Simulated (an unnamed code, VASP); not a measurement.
# Bi: VASP beside the unnamed code

POSCAR

```
Bi
1.0
    3.2717447552      0.0000000000      0.0000000000
    0.0000000000      3.2717447552      0.0000000000
    0.0000000000      0.0000000000      3.2828965818
Bi
1
Direct
    0.0000000000      0.0000000000      0.5000000000
```

INCAR.step1

```
  PREC = Accurate
  ENCUT = 520
  ISMEAR = 0
  SIGMA = 0.1
  LREAL = False
  LASPH = True
  NELM = 80
  NBANDS = 14
  GGA = PE
  ALGO = Normal
  EDIFF = 1E-4
  LWAVE = True
  LCHARG = False
```

File INCAR.step2:

```
  PREC = Accurate
  ENCUT = 520
  EDIFF = 1E-6
  ISMEAR = 0
  SIGMA = 0.1
  LREAL = False
  LASPH = True
  NELM = 80
  ALGO = Normal
  ISIF = 2
  LWAVE = False
  LCHARG = True
  METAGGA = R2SCAN
  LMIXTAU = True
  LELF = True
  LVHAR = True
  NBANDS = 14
  ISTART = 1
```

Contents of KPOINTS:

```
Automatic mesh
0
Gamma
  18 18 16
```

Input for the unnamed code:

```yaml
crystal:
  lattice:
    - [3.2717447552, 0.0, 0.0]
    - [0.0, 3.2717447552, 0.0]
    - [0.0, 0.0, 3.2828965818]
  atoms:
    - { symbol: Bi, position: [0.0, 0.0, 0.5] }
basis:
  ecutwfc: 500
kpoints:
  mp_grid: { grid: [18, 18, 16] }
  band_path:
    path:
      - [[0.0, 0.0, 0.0], [0.0, 0.5, 0.0], [0.5, 0.5, 0.0], [0.0, 0.0, 0.0], [0.0, 0.0, 0.5], [0.0, 0.5, 0.5], [0.5, 0.5, 0.5], [0.0, 0.0, 0.5]]
      - [[0.0, 0.5, 0.0], [0.0, 0.5, 0.5]]
      - [[0.5, 0.5, 0.0], [0.5, 0.5, 0.5]]
    npoints: 14
hamiltonian:
  xc: r2scan
scf:
  occupations: { method: gaussian, width: 0.1 }
  n_extra_bands: 6
output:
  forces: true
  stress: true
  eigenvalues: true
  populations: true
  dos: { projected: true, de: 0.02, nscf_kmesh: { grid: [22, 22, 20] } }
  bader: true
  write_density: true
  write_potential: true
  elf: true
  volumetric_format: npy
```

Alike in both runs: task single point; functional r2SCAN; k mesh 18 × 18 × 16; occupations gaussian, width 0.1 eV; no spin polarisation.

|  | VASP | unnamed code |
| --- | --- | --- |
| version | VASP 6.6.1 | unnamed code |
| potentials or method | VASP PAW PBE potentials, release 64 (Bi_d) | scalar-relativistic, plane waves, PAW |
| plane-wave cutoff (eV) | 520 | 500 |
| valence electrons in the cell | 15 | 15 |

```csv
,VASP,unnamed code,unnamed code less VASP
gap on the k mesh at the Fermi level (eV),none,none,-
pressure (GPa),-1.1,-1.0,+0.05
"traceless stress, the component that is largest in VASP (GPa)",-0.09,-0.09,-0.001
```

VASP's potentials were made for PBE, not for r2SCAN. A gap of «none» marks a metal or a gap that the smearing closes.

Neither program's run includes spin-orbit coupling.

Run times:

|  | VASP | unnamed code |
| --- | --- | --- |
| wall time | not given | 17 s |
| run on | 1 core | 4 threads |
| processor | virtual AMD Turin | Arm Neoverse V1 |
| launch command | `mpirun -np 1 vasp_std > vasp.out` | `dft run input.yaml --threads 4 --pin off --max-ram 8192MiB --backend cpu --events-out ev --progress --plain --runs-dir out` |

Each run was timed once on a shared host, so it is rough. A run may also have computed things that aren't shown. The unnamed code was a development build. These times show the scale of the cost.
